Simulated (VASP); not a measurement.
# Eu (Im-3m) in VASP: notebook

Eu is run at these levels: PBEsol; tasks: relaxation of cell and atoms, single point.

Everything below comes from runs of VASP 6.6.1. Logs are shortened: lines on timing, memory, paths and dates and some standing lists are left out, and cuts for length are marked.

## (1) The cell of the first run

The structure is cubic, space group Im-3m (No. 229). Conventional cell: a = 3.043 Å, b = 3.043 Å, c = 3.043 Å, α = 90.00°, β = 90.00°, γ = 90.00°. Within 3.5 Å of Eu (site symmetry m-3m) lie 14 Eu at 2.64 to 3.04 Å.

## (2) Relaxation of cell and atoms, PBEsol, target pressure 25 GPa, at which the enthalpy is minimised

INCAR

```
SYSTEM = Eu
  ALGO = Normal
  EDIFF = 1E-7
  EDIFFG = -0.004
  ENCUT = 600
  GGA = PS
  GGA_COMPAT = .FALSE.
  IBRION = 2
  ISIF = 3
  ISMEAR = 0
  LASPH = .TRUE.
  LCHARG = .FALSE.
  LMAXMIX = 6
  LREAL = .FALSE.
  LWAVE = .FALSE.
  NELM = 200
  NELMIN = 4
  NSW = 70
  PREC = Accurate
  PSTRESS = 250.0
  SIGMA = 0.1
```

KPOINTS

```
k-points
0
G
  18 18 18
  0 0 0
```

POSCAR

```
Eu
1.0
   -1.5213960511      1.5213960511      1.5213960511
    1.5213960511     -1.5213960511      1.5213960511
    1.5213960511      1.5213960511     -1.5213960511
Eu
1
Direct
    0.0000000000      0.0000000000      0.0000000000
```

Potentials or basis: VASP PAW PBE potentials, release 64 (Eu).

Run with:

```console
$ cat potpaw_PBE.64/Eu/POTCAR > POTCAR
$ mpirun -np 1 vasp_std > vasp.out
```

OUTCAR:

```text
SYSTEM = Eu
   EDIFF = 1E-7
   EDIFFG = -0.004
   ENCUT = 600
   GGA = PS
   IBRION = 2
   ISIF = 3
   ISMEAR = 0
   LASPH = .TRUE.
   LREAL = .FALSE.
   NELM = 200
   NELMIN = 4
   NSW = 70
   PREC = Accurate
   PSTRESS = 250.0

 ion  position               nearest neighbor table
   1  0.000  0.000  0.000-

  LATTYP: Found a body centered cubic cell.
 ALAT       =     3.0427921022

  Lattice vectors:

 A1 = (  -1.5213960511,   1.5213960511,   1.5213960511)
 A2 = (   1.5213960511,  -1.5213960511,   1.5213960511)
 A3 = (   1.5213960511,   1.5213960511,  -1.5213960511)

Analysis of symmetry for initial positions (statically):
=====================================================================
 Subroutine PRICEL returns:
 Original cell was already a primitive cell.

 Routine SETGRP: Setting up the symmetry group for a
 body centered cubic supercell.

 Subroutine GETGRP returns: Found 48 space group operations
 (whereof 48 operations were pure point group operations)
 out of a pool of 48 trial point group operations.

The static configuration has the point symmetry O_h .

Analysis of symmetry for dynamics (positions and initial velocities):
=====================================================================
 Subroutine PRICEL returns:
 Original cell was already a primitive cell.

 Routine SETGRP: Setting up the symmetry group for a
 body centered cubic supercell.

 Subroutine GETGRP returns: Found 48 space group operations
 (whereof 48 operations were pure point group operations)
 out of a pool of 48 trial point group operations.

The dynamic configuration has the point symmetry O_h .

 Subroutine INISYM returns: Found 48 space group operations
 (whereof 48 operations are pure point group operations),
 and found     1 'primitive' translations

----------------------------------------------------------------------------------------

                                     Primitive cell

  volume of cell :      14.0860

  direct lattice vectors                    reciprocal lattice vectors
    -1.521396051  1.521396051  1.521396051     0.000000000  0.328645522  0.328645522
     1.521396051 -1.521396051  1.521396051     0.328645522  0.000000000  0.328645522
     1.521396051  1.521396051 -1.521396051     0.328645522  0.328645522  0.000000000

  length of vectors
     2.635135259  2.635135259  2.635135259     0.464774955  0.464774955  0.464774955

  position of ions in fractional coordinates (direct lattice)
     0.000000000  0.000000000  0.000000000

  ion indices of the primitive-cell ions
   primitive index   ion index
                 1           1

----------------------------------------------------------------------------------------

 KPOINTS: k-points

Automatic generation of k-mesh.
 Grid dimensions read from file:
 generate k-points for:   18   18   18

 Generating k-lattice:

  Cartesian coordinates                     Fractional coordinates (reciprocal lattice)
     0.000000000  0.018258085  0.018258085     0.055555556  0.000000000  0.000000000
     0.018258085  0.000000000  0.018258085     0.000000000  0.055555556  0.000000000
     0.018258085  0.018258085  0.000000000     0.000000000  0.000000000  0.055555556

  Length of vectors
     0.025820831  0.025820831  0.025820831

  Shift w.r.t. Gamma in fractional coordinates (k-lattice)
     0.000000000  0.000000000  0.000000000

 Subroutine IBZKPT returns following result:
 ===========================================

 Found    195 irreducible k-points:

 Following reciprocal coordinates:
            Coordinates               Weight
  0.000000  0.000000  0.000000      1.000000
  0.055556  0.000000  0.000000     12.000000
  0.111111  0.000000  0.000000     12.000000
  0.166667  0.000000  0.000000     12.000000
  0.222222  0.000000  0.000000     12.000000
  0.277778  0.000000  0.000000     12.000000
[... 16 lines left out ...]
  0.333333  0.111111  0.000000     48.000000
  0.388889  0.111111  0.000000     48.000000
 [... further k-points ...]
   k-points           NKPTS =    195   k-points in BZ     NKDIM =    195   number of bands    NBANDS=     12
   number of dos      NEDOS =    301   number of ions     NIONS =      1
   total plane-waves  NPLWV =  13824
   dimension x,y,z NGX =    24 NGY =   24 NGZ =   24
   dimension x,y,z NGXF=    48 NGYF=   48 NGZF=   48
   ions per type =               1
   NGX,Y,Z   is equivalent  to a cutoff of  15.14, 15.14, 15.14 a.u.
   NGXF,Y,Z  is equivalent  to a cutoff of  30.28, 30.28, 30.28 a.u.
 SYSTEM =  Eu
   PREC   = accura    normal or accurate (medium, high low for compatibility)
   ISTART =      0    job   : 0-new  1-cont  2-samecut
   ICHARG =      2    charge: 1-file 2-atom 10-const
   ISPIN  =      1    spin polarized calculation?
   LNONCOLLINEAR =      F non collinear calculations
   LSORBIT =      F    spin-orbit coupling
   LASPH  =      T    aspherical Exc in radial PAW
   ENCUT  =  600.0 eV  44.10 Ry    6.64 a.u.   5.26  5.26  5.26*2*pi/ulx,y,z
   NELM   =    200;   NELMIN=  4; NELMDL= -5     # of ELM steps
   EDIFF  = 0.1E-06   stopping-criterion for ELM
   LREAL  =      F    real-space projection
   EDIFFG = -.4E-02   stopping-criterion for IOM
   NSW    =     70    number of steps for IOM
   IBRION =      2    ionic relax: 0-MD 1-quasi-New 2-CG
   NFREE  =      1    steps in history (QN), initial steepest desc. (CG)
   ISIF   =      3    stress and relaxation
   ISYM   =      2    0-nonsym 1-usesym 2-fastsym
   POTIM  = 0.5000    time-step for ionic-motion
   TEBEG  =    0.0;   TEEND  =   0.0 temperature during run
   PSTRESS=  250.0 pullay stress
   NELECT =      17.0000    total number of electrons
   NUPDOWN=      -1.0000    fix difference up-down
   EMIN   =  10.00;   EMAX   =-10.00  energy-range for DOS
   EFERMI =   0.00;   METHOD = LEGACY
   ISMEAR =     0;   SIGMA  =   0.10  broadening in eV -4-tet -1-fermi 0-gaus
   EFERMI_NEDOS =   21; number of points for ismear=-14 and -15
   IALGO  =     38    algorithm
   IMIX   =      4    mixing-type and parameters
     AMIX     =   0.40;   BMIX     =  1.00
     AMIX_MAG =   1.60;   BMIX_MAG =  1.00
  volume/ion in A,a.u.               =      14.09        95.06
  Fermi-wavevector in a.u.,A,eV,Ry     =   1.742993  3.293778 41.334811  3.038023
  Thomas-Fermi vector in A             =   2.815151
   LORBIT       =      0    0 simple, 1 ext, 2 COOP (PROOUT), +10 PAW based schemes
   GGA     = PS    functional components
   LHFCALC =     F    Hartree Fock is set to
   AEXX    =    0.0000 exact exchange contribution
   IVDW    =     0    specifies the selected vdW correction
   LEPSILON=     F    determine dielectric tensor
   LRPA    =     F    only Hartree local field effects (RPA)
 conjugate gradient relaxation of ions
 non-spin polarized calculation
 Gauss-broadening in eV      SIGMA  =   0.10
  energy-cutoff  :      600.00
  volume of cell :       14.09
 maximum number of plane-waves:       480
 NGX is ok and might be reduce to    24

--------------------------------------- Ionic step        1  -------------------------------------------

 number of electron      17.0000001 magnetization

 Free energy of the ion-electron system (eV)
  ---------------------------------------------------
  ext. energy  EPLUGINS =         0.00000000
  ---------------------------------------------------
  free energy    TOTEN  =        -4.91138961 eV

  energy without entropy =       -4.88610167  energy(sigma->0) =       -4.89874564

------------------------ aborting loop because EDIFF is reached ----------------------------------------

  FORCE on cell =-STRESS in cart. coord.  units (eV):
  Direction    XX          YY          ZZ          XY          YZ          ZX
  --------------------------------------------------------------------------------------
  -------------------------------------------------------------------------------------
  Total        2.3871309      2.3871309      2.3871309      0.0000000      0.0000000      0.0000000
  in kB      271.5188453    271.5188453    271.5188453      0.0000000      0.0000000      0.0000000
  external PRESSURE =      21.5188453 kB  Pullay stress =     250.0000000 kB
[... 59 lines left out ...]
  enthalpy is  TOTEN    =        -2.7125069886 eV   P V=        2.2586747979

--------------------------------------- Ionic step        3  -------------------------------------------

 number of electron      17.0000001 magnetization

 Free energy of the ion-electron system (eV)
  ---------------------------------------------------
  ext. energy  EPLUGINS =         0.00000000
  ---------------------------------------------------
  free energy    TOTEN  =        -4.93834135 eV

  energy without entropy =       -4.91249630  energy(sigma->0) =       -4.92541882

 E-fermi :   7.8999     XC(G=0): -14.8030

 val. band max:        7.8988041648   @ k =  -0.3889   0.5000   0.1111
 cond. band min:       7.9022772237   @ k =  -0.4444  -0.4444   0.0556
 fundamental gap:      0.0034730589
 Fermi energy:         7.8999325030

 k-point     1 :       0.0000    0.0000    0.0000
  band No.  band energies     occupation
      1     -34.3428      2.00000
      2      -8.3946      2.00000
      3      -8.3946      2.00000
      4      -8.3946      2.00000
      5       6.5590      2.00000
      6       6.8800      2.00000
      7       6.8800      2.00000
      8       6.8800      2.00000
      9       8.3424      0.00000
     10       8.3424      0.00000
     11       8.3424      0.00000
     12       8.7795      0.00000
[... 331 lines left out ...]
 k-point    24 :       0.3889    0.1111    0.0000
  band No.  band energies     occupation
      1     -32.4286      2.00000
      2     -15.4062      2.00000
      3     -11.0847      2.00000
      4      -9.0915      2.00000
      5       5.4259      2.00000
      6       7.0015      2.00000
      7       7.3608      2.00000
      8       7.3977      2.00000
      9       7.8138      1.77685
     10       8.1367      0.00081
     11       8.2623      0.00000
     12       8.4161      0.00000

 [... further k-points ...]
[... 5 lines left out ...]
  --------------------------------------------------------------------------------------
  -------------------------------------------------------------------------------------
  Total        2.2232393      2.2232393      2.2232393      0.0000000      0.0000000     -0.0000000
  in kB      249.9330968    249.9330968    249.9330968      0.0000000      0.0000000     -0.0000000
  external PRESSURE =      -0.0669032 kB  Pullay stress =     250.0000000 kB
[... 16 lines left out ...]
  FREE ENERGIE OF THE ION-ELECTRON SYSTEM (eV)
  ---------------------------------------------------
  free  energy   TOTEN  =        -4.9383413451 eV

  energy  without entropy=       -4.9124962970  energy(sigma->0) =       -4.92541882

  enthalpy is  TOTEN    =        -2.7145069371 eV   P V=        2.2238344080

 reached required accuracy - stopping structural energy minimisation
```

It took 3 min on 1 thread of Intel Xeon 8481C, shared host; peak memory 0.22 GiB.

What came out:

| Item | Value |
| --- | --- |
| Free energy | -4.9383 eV |
| Relaxed volume | 14.25 Å³/atom |
| Relaxed cell | a = 2.645 Å, b = 2.645 Å, c = 2.645 Å, α = 109.47°, β = 109.47°, γ = 109.47° |
| Space group after relaxing (to 0.1 Å) | Im-3m (No. 229) |
| Energy change on relaxing (the run minimises the enthalpy) | -27.0 meV/atom |
| Ionic steps | 3 |
| Pressure after relaxing | 25.0 GPa |
| Band gap on the k mesh | zero (an odd number of electrons rules out a gap without spin polarisation) |

The path:
| step | energy change (eV) | largest force (eV/Å) | pressure (GPa) | volume (Å³) |
| --- | --- | --- | --- | --- |
| 1 | 0.0000 | 0.0000 | 27.15 | 14.09 |
| 2 | -0.0598 | 0.0000 | 22.06 | 14.48 |
| 3 | -0.0270 | 0.0000 | 24.99 | 14.25 |

Final structure:
```
Eu
1.0
    -1.52735    1.52735    1.52735
     1.52735   -1.52735    1.52735
     1.52735    1.52735   -1.52735
Eu
1
Direct
  0.00000 0.00000 0.00000
```

Levels at points of the mesh, in eV from the Fermi level:
```tsv
k point	band 6	band 7	band 8	band 9	band 10	band 11	band 12
(0.00, 0.00, 0.00)	-1.02	-1.02	-1.02	0.44	0.44	0.44	0.88
(0.50, 0.00, 0.00)	-0.97	-0.82	-0.53	-0.17	0.21	0.37	0.45
(0.50, 0.50, 0.50)	-5.15	-0.72	-0.09	-0.09	-0.09	0.59	0.59
```

Caveat: the cell is relaxed towards a set pressure, so the run minimises the enthalpy, not the energy; the PAW data sets were made with another functional, which shifts forces and pressure a little; spin-orbit coupling is left out, which moves the levels of the heavy elements; semilocal functionals describe open f shells poorly, which spoils levels, moments and volumes.

[end of part 1 of 3]
